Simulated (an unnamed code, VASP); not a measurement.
Two plane-wave programs on HgTe

```
Hg Te
1.0
     4.72575    0.00000    0.00000
    -2.36288    4.09262    0.00000
     0.00000    0.00000   10.41561
Hg Te
3 3
Direct
  0.31868 0.31868 0.00000
  0.00000 0.68132 0.66667
  0.68132 0.00000 0.33333
  0.48660 0.48660 0.50000
  0.00000 0.51340 0.16667
  0.51340 0.00000 0.83333
```

Alike in both runs: functional PBE; k mesh 6 × 6 × 4; occupations gaussian, width 0.02 eV; no spin polarisation.

The unnamed code relaxed the structure, and its values are those at the end. VASP's run is a single point on that final structure, the one shown.

|  | VASP | unnamed code |
| --- | --- | --- |
| version | VASP 6.6.1 | unnamed code |
| potentials or method | VASP PAW PBE potentials, release 64 (Hg, Te), cutoff 520 eV | scalar-relativistic, plane waves, PAW |
| valence electrons in the cell | 54 | 108 |

```csv
,VASP,unnamed code,unnamed code less VASP
gap on the k mesh at the Fermi level (eV),0.58,0.60,+0.014
least direct gap on the mesh (eV),0.72,0.74,+0.017
pressure (GPa),0.1,0.0,-0.11
rms of the force components (eV/Å),0.012,0.002,-0.0094
```

VASP's potentials hold 54 valence electrons a cell and the unnamed code's 108, so a difference there can come from the potentials and not from the codes.

Spin-orbit coupling is off throughout.

How long it took:

|  | unnamed code | VASP |
| --- | --- | --- |
| wall time | 282 s | not given |
| run on | 1 thread | 1 core |
| processor | AMD EPYC (Zen 3) | Intel Xeon Platinum 8259CL (Skylake/Cascade Lake) |
| launch command | `dft run input.yaml --threads 1 --pin off --max-ram 2560MiB --backend cpu --events-out ev --progress --plain --runs-dir out` | `mpirun -np 1 vasp_std > vasp.out` |

Each time is that of a single run on a host shared with other jobs, which can slow it. The unnamed code's time covers its whole relaxation, of 5 steps. The unnamed code was a development build.
